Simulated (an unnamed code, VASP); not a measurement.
Two plane-wave programs on Pd

```
CELL_PARAMETERS angstrom
2.78367 0.00000 0.00000
-1.39183 2.41072 0.00000
0.00000 0.00000 4.62889
ATOMIC_POSITIONS crystal
Pd 0.33333 0.66667 0.25000
Pd 0.66667 0.33333 0.75000
```

Alike in both runs: task relaxation of cell and atoms; functional B3LYP; k mesh 6 × 6 × 3; occupations fermi-dirac, width 0.05 eV; no spin polarisation.

```csv
,VASP,unnamed code
version,VASP 6.6.1,unnamed code
potentials or method,"VASP PAW PBE potentials, release 64 (Pd)",unnamed-code PAW
plane-wave cutoff (eV),600,420
valence electrons in the cell,20,36
```

The unnamed code gave:

| Item | Value |
| --- | --- |
| gap on the k mesh at the Fermi level, each at its own relaxed structure (eV) | none |
| relaxed volume (Å³/atom) | 15.72 |
| relaxed length of the cell vector where the two differ most in proportion (Å) | 2.769 |

Problem. What did VASP give for the same quantities?

Solution. gap on the k mesh at the Fermi level, each at its own relaxed structure (eV): none; relaxed volume (Å³/atom): 15.77; relaxed length of the cell vector where the two differ most in proportion (Å): 2.772.

VASP's potentials were made for PBE, not for B3LYP. A gap of «none» marks a metal or a gap that the smearing closes. VASP's potentials hold 20 valence electrons a cell and the unnamed code's 36, so a difference there can come from the potentials and not from the codes.

The k mesh is coarse, so the values compare programs but aren't converged. Noted on the unnamed code's run: the plane-wave basis is chosen anew once the cell has moved, so the energies of steps on either side of that aren't comparable.

Run times:

- unnamed code: 40 s of wall time on 1 NVIDIA H100 GPU, with 2 threads of an AMD EPYC 7R13 (Zen 3).

Each run was timed once on a shared host, so it is rough. The unnamed code's time covers its whole relaxation, of 5 steps. The unnamed code was a development build.
